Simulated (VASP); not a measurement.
## TiO2: relaxation of cell and atoms with PBE+U

TiO2:

```
CELL_PARAMETERS angstrom
5.58222 0.00000 0.00000
-2.79111 4.83435 0.00000
0.00000 0.00000 6.08247
ATOMIC_POSITIONS crystal
Ti 0.46694 0.00000 0.33333
Ti 0.00000 0.46694 0.66667
Ti 0.53306 0.53306 0.00000
O 0.58107 0.85143 0.12066
O 0.72963 0.14857 0.54600
O 0.27037 0.41893 0.78733
O 0.85143 0.58107 0.87934
O 0.14857 0.72963 0.45400
O 0.41893 0.27037 0.21267
```

```yaml
Program: VASP 6.6.1
Task: relaxation of cell and atoms
Functional: PBE
Potentials_or_basis: VASP PAW PBE potentials, release 64 (Ti_sv, O)
Cutoff: 600 eV
k_mesh: 6 × 6 × 5
Occupations: fermi-dirac, width 0.05 eV
Spin: no spin polarisation
Hubbard_terms: Ti d U = 3.0 eV
Dipole_correction: no
Further_INCAR_settings: ALGO = Normal; EDIFF = 1e-07; IBRION = 2; EDIFFG = -0.01; NSW = 60; ISIF = 3
```

| Item | Value |
| --- | --- |
| Relaxed volume | 20.49 Å³/atom |
| Relaxed cell | a = 5.792 Å, b = 5.792 Å, c = 6.347 Å, α = 90.00°, β = 90.00°, γ = 120.00° |
| Space group after relaxing (to 0.1 Å) | P3_121 (No. 152) |
| Energy gained by relaxing | 18.4 meV/atom |
| Ionic steps | 48 |
| Pressure after relaxing | 0.0 GPa |
| Largest force after relaxing | 0.009 eV/Å |
| Band gap on the k mesh | 3.65 eV (least direct gap 3.72 eV) |

Forces in eV/Å, atoms in the order of the input:
```
Ti   0.009  0.000  0.000
Ti  -0.004  0.007  0.000
Ti  -0.004 -0.007  0.000
O   -0.001 -0.003  0.007
O   -0.001  0.003 -0.007
O   -0.002  0.002  0.007
O   -0.002 -0.002 -0.007
O    0.003  0.000  0.007
O    0.003  0.000 -0.007
```

The path:
```csv
step,energy change (eV),largest force (eV/Å),pressure (GPa),volume (Å³)
1,0.0000,0.4017,5.73,164.14
3,-0.1294,0.0741,0.01,171.12
5,-0.1307,0.0567,0.11,171.21
7,-0.1340,0.0670,0.00,173.30
9,-0.1355,0.0701,-0.06,173.21
11,-0.1360,0.1174,-0.13,173.61
13,-0.1383,0.1150,-0.09,174.14
15,-0.1459,0.1093,-0.02,176.28
17,-0.1518,0.1461,-0.89,185.00
19,-0.1511,0.1884,0.89,180.39
21,-0.1594,0.0405,0.05,181.46
23,-0.1577,0.1677,0.34,181.73
25,-0.1618,0.0166,0.03,182.04
27,-0.1622,0.0234,-0.09,182.41
29,-0.1624,0.0175,-0.03,182.36
31,-0.1633,0.0377,-0.02,183.02
33,-0.1636,0.0790,-0.02,183.92
35,-0.1638,0.0688,-0.03,184.08
37,-0.1644,0.0434,-0.05,184.72
39,-0.1644,0.0417,-0.06,184.96
41,-0.1648,0.0368,-0.01,184.80
43,-0.1650,0.0740,0.21,184.07
45,-0.1653,0.0389,0.10,184.38
47,-0.1656,0.0190,-0.09,184.38
48,-0.1657,0.0086,-0.03,184.38
```

Final structure:
```cif
data_structure
_symmetry_space_group_name_H-M 'P 1'
_symmetry_Int_Tables_number 1
_cell_length_a 5.7918
_cell_length_b 5.7918
_cell_length_c 6.3467
_cell_angle_alpha 90.000
_cell_angle_beta 90.000
_cell_angle_gamma 120.000
_cell_volume 184.38
loop_
_atom_site_label
_atom_site_type_symbol
_atom_site_fract_x
_atom_site_fract_y
_atom_site_fract_z
_atom_site_occupancy
Ti1 Ti 0.48587 0.00000 0.33333 1
Ti2 Ti 0.00000 0.48587 0.66667 1
Ti3 Ti 0.51413 0.51413 0.00000 1
O1 O 0.57502 0.81352 0.14694 1
O2 O 0.76150 0.18648 0.51973 1
O3 O 0.23850 0.42498 0.81360 1
O4 O 0.81352 0.57502 0.85306 1
O5 O 0.18648 0.76150 0.48027 1
O6 O 0.42498 0.23850 0.18640 1
```

Levels at points of the mesh, in eV from the valence-band top:
```
           k point  band 33  band 34  band 35  band 36  band 37  band 38  band 39  band 40
(0.00, 0.00, 0.00)    -0.75    -0.28    -0.28    -0.19     3.65     4.15     4.15     4.54
(0.50, 0.00, 0.00)    -0.82    -0.82    -0.18    -0.02     3.85     3.91     4.13     4.78
```

Eigenvalues of the final occupation matrices:
```csv
site,spin,trace,eigenvalues
site 1 d,1,0.90,0.12 0.13 0.21 0.22 0.23
site 1 d,2,0.90,0.12 0.13 0.21 0.22 0.23
site 2 d,1,0.90,0.12 0.13 0.21 0.22 0.23
site 2 d,2,0.90,0.12 0.13 0.21 0.22 0.23
site 3 d,1,0.90,0.12 0.13 0.21 0.22 0.23
site 3 d,2,0.90,0.12 0.13 0.21 0.22 0.23
```

Wall time 2.8 h on 1 thread of Oxide Virtual Turin-like Processor (shared host), peak memory 0.43 GiB.

A k mesh can miss the band edges.
